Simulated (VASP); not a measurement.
TePt, 4 atoms in the cell. Symmetry: C2/m, No. 12, monoclinic system. The conventional cell has a = 6.870 Å, b = 3.972 Å, c = 7.043 Å, α = 90.00°, β = 108.70°, γ = 90.00°. Within 3.4 Å of Te (site symmetry m) lie 3 Pt at 2.60 Å. Pt (site symmetry m) has 3 Te at 2.60 Å and 3 Pt at 2.72 Å within 3.4 Å. 

```yaml
Program: VASP 6.6.1
Task: single point
Functional: r2SCAN
Dispersion: D3(BJ)
Potentials_or_basis: VASP PAW PBE potentials, release 64 (Te, Pt)
Cutoff: 550 eV
k_mesh: 6 × 6 × 6
Occupations: fermi-dirac, width 0.1 eV
Spin: no spin polarisation
Dipole_correction: no
Further_INCAR_settings: ALGO = Normal; EDIFF = 1e-06; NBANDS = 24
```

Potentials or basis: VASP PAW PBE potentials, release 64 (Te, Pt).

Run with:

```sh
$ cat potpaw_PBE.64/Te/POTCAR potpaw_PBE.64/Pt/POTCAR > POTCAR
$ cp INCAR.step1 INCAR
$ mpirun -np 1 vasp_std > vasp.out
$ cp INCAR.step2 INCAR
$ mpirun -np 1 vasp_std > vasp.out
```

Hardware: 1 thread of Intel(R) Xeon(R) 6975P-C (Granite Rapids), on a shared host.

Task: How long does it take, and how much memory?

Result: Wall time 16 min on 1 thread of Intel(R) Xeon(R) 6975P-C (Granite Rapids), with other jobs on the host, peak memory 0.51 GiB. Counts: k points 68.
